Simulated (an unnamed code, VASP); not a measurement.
One calculation of Zn6GaO8, two programs

```xyz
15
Lattice="-3.1950 -5.5339 0.0000 4.7925 -2.7670 0.0000 0.0000 0.0000 5.1027" Properties=species:S:1:pos:R:3 pbc="T T T"
Ga   -1.5710   -4.5960    2.5833
Zn    1.5559   -4.5695    2.5554
Zn    3.1959   -3.7135   -0.0192
Zn   -0.0302   -1.8878    2.5722
Zn    1.5871   -0.9297   -0.0040
Zn    3.2111   -1.8546    2.5756
Zn    1.6203   -6.4334   -0.0251
O    -0.0700   -3.7250    2.0685
O     1.7470   -4.6920    4.4381
O     3.1806   -3.6694    1.9298
O     0.0081   -1.6916    4.4589
O     1.6170   -0.8485    1.9681
O     3.1842   -1.8282    4.5296
O     1.6706   -6.5042    1.9509
O    -1.7366   -4.7064    4.3938
```

Alike in both runs: functional LDA; k mesh 2 × 2 × 2; occupations fermi-dirac, width 0.02 eV; collinear spin.

The unnamed code relaxed the structure, and its values are those at the end. VASP's run is a single point on that final structure, the one shown.

|  | VASP | unnamed code |
| --- | --- | --- |
| version | VASP 6.6.1 | unnamed code |
| potentials or method | VASP PAW LDA potentials, release 64 (Ga_d, Zn, O), cutoff 520 eV | scalar-relativistic, plane waves, PAW |
| valence electrons in the cell | 133 | 133 |

VASP gave:

| Item | Value |
| --- | --- |
| rms of the force components (eV/Å) | 0.032 |
| net moment per atom (μB) | 0.00 |
| size of the moment on the site where the two differ most (μB) | 0.00 |

Task: Which values does the unnamed code return?

Result: rms of the force components (eV/Å): 0.005; net moment per atom (μB): 0.04; size of the moment on the site where the two differ most (μB): 0.14.

LDA's correlation is that of Perdew and Zunger in VASP and of Perdew and Wang (1992) in the unnamed code. Site moments also hang on the region over which each program counts them.

The k mesh is coarse, so the values compare programs but aren't converged.

How long it took:

|  | unnamed code | VASP |
| --- | --- | --- |
| wall time | 68 s | not given |
| run on | 2 threads | 1 core |
| processor | Arm Neoverse V1 | AMD EPYC 9R45 (Zen 5) |
| launch command | `dft run input.yaml --threads 2 --pin off --max-ram 5120MiB --backend cpu --events-out ev --progress --plain --runs-dir out` | `mpirun -np 1 vasp_std > vasp.out` |

Each run was timed once on a shared host, so it is rough. The unnamed code's time covers its whole relaxation, of 6 steps. The unnamed code was a development build.
